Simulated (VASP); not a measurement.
Crystal: SiC.

```
Si C
1.0
     3.09500    0.00000    0.00000
    -1.54750    2.68035    0.00000
     0.00000    0.00000   15.18644
Si C
6 6
Cartesian
  0.0000 0.0000 1.8989
  0.0000 0.0000 9.4921
  0.0000 1.7869 4.4317
  1.5475 0.8934 12.0249
  0.0000 1.7869 14.5533
  1.5475 0.8934 6.9601
  0.0000 0.0000 -0.0047
  0.0000 0.0000 7.5885
  0.0000 1.7869 2.5335
  1.5475 0.8934 10.1268
  0.0000 1.7869 12.6551
  1.5475 0.8934 5.0619
```

| Property | Result |
| --- | --- |
| Program | VASP 6.6.1 |
| Task | relaxation of cell and atoms |
| Functional | r2SCAN |
| Potentials or basis | VASP PAW PBE potentials, release 64 (Si, C) |
| Cutoff | 600 eV |
| k mesh | 12 × 12 × 2 |
| Occupations | fermi-dirac, width 0.02 eV |
| Spin | no spin polarisation |

At the start: pressure -3.9 GPa; volume 10.50 Å³/atom.

Where does the relaxation end?

Over 6 steps the energy falls by 2.2 meV/atom and the volume is 10.32 Å³/atom (-1.7 %); space group P6_3mc (No. 186, to 0.1 Å) before and after.

Step by step:
```tsv
step	energy change (eV)	largest force (eV/Å)	pressure (GPa)	volume (Å³)
1	0.0000	0.0063	-3.86	125.98
2	0.0062	0.0162	4.55	121.43
3	-0.0268	0.0050	-0.05	123.80
4	-0.0268	0.0052	0.08	123.75
5	-0.0268	0.0057	-0.09	123.83
6	-0.0268	0.0006	0.00	123.79
```

Final structure:
```
Si C
1.0
     3.07683    0.00000    0.00000
    -1.53841    2.66461    0.00000
     0.00000    0.00000   15.09878
Si C
6 6
Direct
  0.00000 0.00000 0.12504
  0.00000 0.00000 0.62504
  0.33333 0.66667 0.29182
  0.66667 0.33333 0.79182
  0.33333 0.66667 0.95830
  0.66667 0.33333 0.45830
  0.00000 0.00000 0.99968
  0.00000 0.00000 0.49968
  0.33333 0.66667 0.16684
  0.66667 0.33333 0.66684
  0.33333 0.66667 0.83331
  0.66667 0.33333 0.33331
```

Caveat: the PAW data sets were made with another functional, which shifts forces and pressure a little.

Cost: the r2SCAN cell relaxation behind this (12 atoms in its input) needed 17 min (wall time) on 2 MPI ranks of AMD EPYC 9R45 (Zen 5). Launch command: `mpirun -np 2 vasp_std > vasp.out`. The host was shared, so the time is rough.
